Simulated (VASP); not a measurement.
Crystal: PbS.

```xyz
4
Lattice="2.0800 -5.9913 0.0000 2.0800 5.9913 0.0000 0.0000 0.0000 4.2793" Properties=species:S:1:pos:R:3 pbc="T T T"
Pb    2.0800   -4.4269    3.2095
Pb    2.0800    4.4269    1.0698
S     2.0800   -1.7399    3.2095
S     2.0800    1.7399    1.0698
```

Base run:

- Program: VASP 6.6.1
- Functional: r2SCAN
- Potentials or basis: VASP PAW PBE potentials, release 64 (Pb_d, S)
- Cutoff: 520 eV
- k mesh: 6 × 6 × 4
- Occupations: methfessel-paxton, width 0.1 eV
- Spin: no spin polarisation

Its results: band gap on the k mesh 1.55 eV (least direct gap 1.93 eV); pressure -0.1 GPa; largest force 0.029 eV/Å.

Task: The run is repeated on the same cell with these changes: functional from r2SCAN to BLYP. What comes out?

Result: Band gap on the k mesh 1.31 eV (least direct gap 1.67 eV); pressure 4.7 GPa; largest force 0.231 eV/Å.

Caveats: the PAW data sets were made with another functional, which shifts forces and pressure a little; spin-orbit coupling is left out, which moves the levels of the heavy elements; the cell stands under pressure (at least some runs).

A k mesh can miss the band edges.

Wall-clock times with 4 atoms in the input: BLYP single point, 84 s; r2SCAN single point, 4.4 min. They ran on one MPI rank of Intel Xeon Platinum 8488C (Sapphire Rapids). Launch command: `mpirun -np 1 vasp_std > vasp.out`. This isn't a like-for-like benchmark. The hosts were shared, so the times are rough.
